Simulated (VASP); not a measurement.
A run of VASP 6.6.1:

INCAR

```
SYSTEM = AlNi3
PREC = Accurate
ENCUT = 520
EDIFF = 1E-6
ISMEAR = 0
SIGMA = 0.15
LREAL = .False.
LASPH = .True.
NELM = 150
ALGO = Normal
ISIF = 2
LWAVE = .False.
LCHARG = .False.
ISPIN = 2
MAGMOM = 0 1 1 1
LORBIT = 11
NUPDOWN = 3.0
LMAXMIX = 4
GGA = CA
NBANDS = 28
```

The input KPOINTS:

```
regular mesh
0
Gamma
  14 14 14
  0 0 0
```

Contents of POSCAR:

```
AlNi3
1.0
    0.0000000000      2.9247193341      2.9247193341
    2.9247193341      0.0000000000      2.9247193341
    2.9247193341      2.9247193341      0.0000000000
Al Ni
1 3
Direct
    0.5000000000      0.5000000000      0.5000000000
    0.2500000000      0.2500000000      0.2500000000
    0.0000000000      0.0000000000      0.0000000000
    0.7500000000      0.7500000000      0.7500000000
```

Potentials or basis: VASP PAW LDA potentials, release 64 (Al, Ni).

The run is started by

```console
$ cat potpaw_LDA.64/Al/POTCAR potpaw_LDA.64/Ni/POTCAR > POTCAR
$ mpirun -np 1 vasp_std > vasp.out
```

Hardware: 1 thread of AMD EPYC 9R45 96-Core Processor (Zen 5), with other jobs on the host.

Question: How long does it take, and how much memory?

Answer: Wall time 2.7 min on 1 thread of AMD EPYC 9R45 96-Core Processor (Zen 5), with other jobs on the host, peak memory 0.28 GiB. Counts: scf iterations 15, k points 104.
